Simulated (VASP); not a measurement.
Crystal: Ir.

```
CELL_PARAMETERS angstrom
2.71811 0.00000 0.00000
-1.35906 2.35396 0.00000
0.00000 0.00000 4.43868
ATOMIC_POSITIONS crystal
Ir 0.33333 0.66667 0.25000
Ir 0.66667 0.33333 0.75000
```

This isn't the form of Ir at room conditions, which is fcc.

```yaml
Program: VASP 6.6.1
Task: relaxation of cell and atoms
Functional: PBE
Potentials_or_basis: VASP PAW PBE potentials, release 64 (Ir)
Cutoff: 500 eV
k_mesh: 9 × 9 × 4
Occupations: gaussian, width 0.1 eV
Spin: no spin polarisation
```

At the start: pressure 9.3 GPa; volume 14.20 Å³/atom.

**Question.** How do energy, volume and symmetry change on relaxing?

**Answer.** Over 7 steps the energy falls by 10.8 meV/atom and the volume is 14.55 Å³/atom (+2.5 %); space group P6_3/mmc (No. 194, to 0.1 Å) before and after.

The path:
```
step  energy change (eV)  largest force (eV/Å)  pressure (GPa)  volume (Å³)
   1              0.0000                0.0000            9.29        28.40
   2              0.2201                0.0000          -25.07        31.92
   3             -0.0211                0.0000           -0.50        29.16
   4             -0.0211                0.0000           -0.16        29.13
   5             -0.0211                0.0000            0.02        29.12
   6             -0.0214                0.0000            0.28        29.10
   7             -0.0216                0.0000            0.18        29.11
```

Final structure:
```xyz
2
Lattice="2.7468 0.0000 0.0000 -1.3734 2.3788 0.0000 0.0000 0.0000 4.4548" Properties=species:S:1:pos:R:3 pbc="T T T"
Ir    0.0000    1.5859    1.1137
Ir    1.3734    0.7929    3.3411
```

Cost: the PBE cell relaxation behind this (2 atoms in its input) took 67 s on one MPI rank of Intel Xeon (Emerald Rapids). Command: `mpirun -np 1 vasp_std > vasp.out`. The host was shared with other jobs.
